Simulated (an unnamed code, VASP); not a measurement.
Mn in VASP and in the unnamed code

```
Mn
1.0
     0.00000    1.73001    1.73001
     1.73001    0.00000    1.73001
     1.73001    1.73001    0.00000
Mn
1
Direct
  0.00000 0.00000 0.00000
```

Alike in both runs: functional PBEsol; k mesh 28 × 28 × 28; occupations gaussian, width 0.1 eV; no spin polarisation.

The unnamed code relaxed the structure, and its values are those at the end. VASP's run is a single point on that final structure, the one shown.

|  | VASP | unnamed code |
| --- | --- | --- |
| version | VASP 6.6.1 | unnamed code |
| potentials or method | VASP PAW PBE potentials, release 64 (Mn_pv) | scalar-relativistic, plane waves, PAW |
| plane-wave cutoff (eV) | 520 | 420 |
| valence electrons in the cell | 13 | 15 |

|  | VASP | unnamed code | unnamed code less VASP |
| --- | --- | --- | --- |
| gap on the k mesh at the Fermi level (eV) | none | none | - |
| pressure (GPa) | 0.0 | 0.0 | +0.04 |

VASP's potentials were made for PBE, not for PBEsol. A gap of «none» marks a metal or a gap that the smearing closes. VASP's potentials hold 13 valence electrons a cell and the unnamed code's 15, so a difference there can come from the potentials and not from the codes.
